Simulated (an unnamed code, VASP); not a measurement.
## SnPbO2: VASP beside the unnamed code

INCAR

```
PREC = Accurate
ENCUT = 520
EDIFF = 1E-6
ISMEAR = 0
SIGMA = 0.1
LREAL = F
LASPH = T
NELM = 100
ALGO = Normal
ISIF = 2
LWAVE = F
LCHARG = T
GGA = PE
LELF = T
LVHAR = T
NBANDS = 50
```

The input KPOINTS:

```
regular mesh
0
Gamma
  4 4 2
```

Contents of POSCAR:

```
SnPbO2
1.0
    0.0000000000      3.9458024472      0.0000000000
    0.0000000000      0.0000000000      5.2225437386
    7.8916048945      0.0000000000      0.0000000000
Sn Pb O
2 2 4
Direct
    0.0000000000      0.2120841189      0.5000000000
    1.0000000000      0.2120841189      0.0000000000
    0.5000000000      0.7596287094      0.2500000000
    0.5000000000      0.7596287094      0.7500000000
    0.5000000000      0.0091435859      0.5000000000
    0.5000000000      0.0091435859      1.0000000000
    0.0000000000      0.0091435859      0.2500000000
    0.0000000000      0.0091435859      0.7500000000
```

Input for the unnamed code:

```yaml
crystal:
  lattice:
    - [0.0, 3.9458024409, 0.0]
    - [0.0, 0.0, 5.222544533]
    - [7.8916048819, 0.0, 0.0]
  atoms:
    - { symbol: Sn, position: [0.0, 0.2120840989, 0.5] }
    - { symbol: Sn, position: [0.0, 0.2120840989, 1.0] }
    - { symbol: Pb, position: [0.5, 0.7596287401, 0.25] }
    - { symbol: Pb, position: [0.5, 0.7596287401, 0.75] }
    - { symbol: O, position: [0.5, 0.0091435805, 0.5] }
    - { symbol: O, position: [0.5, 0.0091435805, 1.0] }
    - { symbol: O, position: [0.0, 0.0091435805, 0.25] }
    - { symbol: O, position: [1.0, 0.0091435805, 0.75] }
basis:
  ecutwfc: 420
kpoints:
  mp_grid: { grid: [4, 4, 2] }
hamiltonian:
  xc: pbe
scf:
  occupations: { method: gaussian, width: 0.1 }
  lower_state_search: "off"
output:
  forces: true
  stress: true
  eigenvalues: true
```

Alike in both runs: task single point; functional PBE; k mesh 4 × 4 × 2; occupations gaussian, width 0.1 eV; no spin polarisation.

|  | VASP | unnamed code |
| --- | --- | --- |
| version | VASP 6.6.1 | unnamed code |
| potentials or method | VASP PAW PBE potentials, release 64 (Sn_d, Pb_d, O), cutoff 520 eV | scalar-relativistic, plane waves, PAW |
| valence electrons in the cell | 80 | 80 |

VASP gave:

```
gap on the k mesh at the Fermi level (eV) : 1.08
least direct gap on the mesh (eV)         : 2.05
pressure (GPa)                            : 0.2
rms of the force components (eV/Å)        : 0.020
```

Task: Which values does the unnamed code return?

Result: gap on the k mesh at the Fermi level (eV): 1.07; least direct gap on the mesh (eV): 2.07; pressure (GPa): 0.0; rms of the force components (eV/Å): 0.004.

Atom by atom the forces differ by 0.024 eV/Å (rms over components). With one functional, cell and mesh, what is left measures potentials, basis and numerics.

Neither program's run includes spin-orbit coupling.

How long it took:

- unnamed code: 9.8 s of wall time on 1 thread of an AMD EPYC 7R43 (Zen 3), started by `dft run input.yaml --threads 1 --pin off --max-ram 2560MiB --backend cpu --events-out ev --progress --plain --runs-dir out`.

Each run was timed once on a host shared with other jobs, which can slow it. A time includes anything else that the run computed. The unnamed code was a development build.
